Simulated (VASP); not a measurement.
A run of VASP 6.6.1 is set up as follows.

INCAR

```
  ALGO = Fast
  EDIFF = 1E-6
  ENCUT = 520
  GGA = PE
  ISIF = 2
  ISMEAR = 0
  LASPH = True
  LCHARG = True
  LELF = True
  LREAL = False
  LVHAR = True
  LWAVE = False
  NBANDS = 18
  NELM = 60
  PREC = Accurate
  SIGMA = 0.1
```

The input KPOINTS:

```
k-points
0
Gamma
  18 18 18
```

The input POSCAR:

```
CoSn
1.0
   -1.4818657874     -1.4818657874     -3.7072456242
   -1.4818657874     -3.7072456242     -1.4818657874
   -3.7072456242     -1.4818657874     -1.4818657874
Co Sn
1 1
Direct
    0.0000000000      0.0000000000      0.0000000000
    0.5000000000      0.5000000000      0.5000000000
```

Potentials or basis: VASP PAW PBE potentials, release 64 (Co, Sn_d).

Command:

```sh
$ cat potpaw_PBE.64/Co/POTCAR potpaw_PBE.64/Sn_d/POTCAR > POTCAR
$ mpirun -np 1 vasp_std > vasp.out
```

(1) What does it give for the band gap on the k mesh?

(2) Estimate the pressure.

## Answers

(1) zero (an odd number of electrons rules out a gap without spin polarisation).

(2) 0.0 GPa.

Caveat: spin-orbit coupling is left out, which moves the levels of the heavy elements; the run has no spin polarisation.

Cost: the PBE single point behind this (2 atoms in its input) took 7.4 min of wall time on one MPI rank of Intel Xeon 8259CL. The host was shared, so the time is rough.
